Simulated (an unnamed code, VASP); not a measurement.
## EuFe3: VASP beside the unnamed code

```
Eu Fe
1.0
     3.93624    0.00000    0.00000
     0.00000    3.93624    0.00000
     0.00000    0.00000    3.93624
Eu Fe
1 3
Direct
  0.00000 0.00000 0.00000
  0.00000 0.50000 0.50000
  0.50000 0.50000 0.00000
  0.50000 0.00000 0.50000
```

Alike in both runs: task single point; functional PBE; k mesh 8 × 8 × 8; occupations gaussian, width 0.05 eV; collinear spin.

|  | VASP | unnamed code |
| --- | --- | --- |
| version | VASP 6.6.1 | unnamed code |
| potentials or method | VASP PAW PBE potentials, release 64 (Eu, Fe) | scalar-relativistic, plane waves, PAW |
| plane-wave cutoff (eV) | 520 | 420 |
| valence electrons in the cell | 41 | 65 |

VASP gave:

| Property | Result |
| --- | --- |
| gap on the k mesh at the Fermi level (eV) | none |
| pressure (GPa) | 1.9 |
| net moment per atom (μB) | 0.07 |
| size of the moment on the site where the two differ most (μB) | 2.40 |

Question: What did the unnamed code give for the same quantities?

Answer: gap on the k mesh at the Fermi level (eV): none; pressure (GPa): 1.8; net moment per atom (μB): 0.08; size of the moment on the site where the two differ most (μB): 2.44.

Site moments also hang on the region over which each program counts them. A gap of «none» marks a metal or a gap that the smearing closes. The functional is the same, so the differences come from potentials, cutoffs and numerics. VASP's potentials hold 41 valence electrons a cell and the unnamed code's 65, so a difference there can come from the potentials and not from the codes. The unnamed code's warnings: given moment on shells.

Spin-orbit coupling is off throughout.

Run times:

|  | VASP | unnamed code |
| --- | --- | --- |
| wall time | not given | 14 s |
| run on | 1 core | 2 threads |
| processor | Intel Xeon Platinum 8259CL (Skylake/Cascade Lake) | Arm Neoverse V2 |
| launch command | `mpirun -np 1 vasp_std > vasp.out` | `dft run input.yaml --threads 2 --pin off --max-ram 2662MiB --backend cpu --events-out ev --progress --plain --runs-dir out` |

Each run was timed once on a host shared with other jobs, which can slow it. A run may also have computed things that aren't shown. The unnamed code was a development build.
